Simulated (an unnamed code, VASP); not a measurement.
# One calculation of Al2Cu, two programs

INCAR

```
PREC = Accurate
ENCUT = 600
EDIFF = 1E-6
ISMEAR = 1
SIGMA = 0.15
LREAL = F
LASPH = T
NELM = 200
ALGO = Normal
ISIF = 2
LWAVE = F
LCHARG = T
LMAXMIX = 4
LDAU = T
LDAUTYPE = 2
LDAUL = -1 2
LDAUU = 0 6
LDAUJ = 0 0
LDAUPRINT = 1
GGA = PS
LELF = T
LVHAR = T
NBANDS = 16
GGA_COMPAT = F
```

The input KPOINTS:

```
Automatic mesh
0
Gamma
  14 14 18
```

Contents of POSCAR:

```
Al2Cu
1.0
    4.1992793755      0.0000000000      0.0000000000
    0.0000000000      4.1992793755      0.0000000000
    0.0000000000      0.0000000000      2.6924874064
Al Cu
2 1
Direct
    0.5000000000      0.0000000000      0.5000000000
    0.0000000000      0.5000000000      0.5000000000
    0.0000000000      0.0000000000      0.0000000000
```

Input for the unnamed code:

```yaml
crystal:
  lattice:
    - [4.1992793755, 0.0, 0.0]
    - [0.0, 4.1992793755, 0.0]
    - [0.0, 0.0, 2.6924874064]
  atoms:
    - { symbol: Al, position: [0.5, 0.0, 0.5] }
    - { symbol: Al, position: [0.0, 0.5, 0.5] }
    - { symbol: Cu, position: [0.0, 0.0, 0.0] }
basis:
  ecutwfc: 420
kpoints:
  mp_grid: { grid: [14, 14, 18] }
hamiltonian:
  xc: pbesol
  hubbard: { sites: [{ species: Cu, l: d, u_eff: 6.0 }], double_counting: fll }
scf:
  occupations: { method: methfessel_paxton, width: 0.025 }
output:
  forces: true
  eigenvalues: true
  stress: true
```

Alike in both runs: task single point; functional PBEsol; k mesh 14 × 14 × 18; no spin polarisation; Hubbard terms Cu d U = 6.0 eV.

```csv
,VASP,unnamed code
version,VASP 6.6.1,unnamed code
potentials or method,"VASP PAW PBE potentials, release 64 (Al, Cu)","scalar-relativistic, plane waves, PAW"
plane-wave cutoff (eV),600,420
occupations,"methfessel-paxton of order 1, width 0.15 eV","methfessel-paxton of order 1, width 0.025 eV"
valence electrons in the cell,17,25
```

|  | VASP | unnamed code | unnamed code less VASP |
| --- | --- | --- | --- |
| gap on the k mesh at the Fermi level (eV) | none | none | - |
| pressure (GPa) | 0.7 | 1.9 | +1.17 |
| traceless stress, the component that is largest in VASP (GPa) | 4.38 | 4.82 | +0.441 |

VASP's potentials were made for PBE, not for PBEsol. The programs project onto different local orbitals, so the same U acts differently, and such runs can settle in different states. A gap of «none» marks a metal or a gap that the smearing closes. VASP's potentials hold 17 valence electrons a cell and the unnamed code's 25, so a difference there can come from the potentials and not from the codes. The unnamed code's warnings: filled band counts differ across k points.

How long it took:

|  | unnamed code | VASP |
| --- | --- | --- |
| wall time | 24 s | not given |
| run on | 1 thread | 1 core |
| processor | Arm Neoverse V2 | Intel Xeon |
| launch command | `dft run input.yaml --threads 1 --pin off --max-ram 2560MiB --backend cpu --events-out ev --progress --plain --runs-dir out` | `mpirun -np 1 vasp_std > vasp.out` |

Each run was timed once on a host shared with other jobs, which can slow it. A time includes anything else that the run computed. The unnamed code was a development build.
